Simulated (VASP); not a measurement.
Mo, 1 atom in the cell. Symmetry: Im-3m, No. 229, cubic system. The conventional cell has a = 3.147 Å, b = 3.147 Å, c = 3.147 Å, α = 90.00°, β = 90.00°, γ = 90.00°. Within 3.6 Å of Mo (site symmetry m-3m) lie 14 Mo at 2.73 to 3.15 Å. 

| Quantity | Value |
| --- | --- |
| Program | VASP 6.6.1 |
| Task | single point |
| Functional | PBE |
| Potentials or basis | VASP PAW PBE potentials, release 64 (Mo_sv) |
| Cutoff | 500 eV |
| k mesh | 18 × 18 × 18 |
| Occupations | gaussian, width 0.1 eV |
| Spin | no spin polarisation |
| Dipole correction | no |
| Further INCAR settings | ALGO = Normal; EDIFF = 1e-06; NBANDS = 13 |

Potentials or basis: VASP PAW PBE potentials, release 64 (Mo_sv).

Launch:

```sh
$ cat potpaw_PBE.64/Mo_sv/POTCAR > POTCAR
$ mpirun -np 1 vasp_std > vasp.out
```

Hardware: 1 thread of AMD EPYC (Zen 3), on a shared host.

Task: Estimate the wall time of this run.

Result: Run time: 21 s on 1 thread of AMD EPYC (Zen 3), on a shared host, peak memory 0.12 GiB. Counts: scf iterations 11, k points 195.
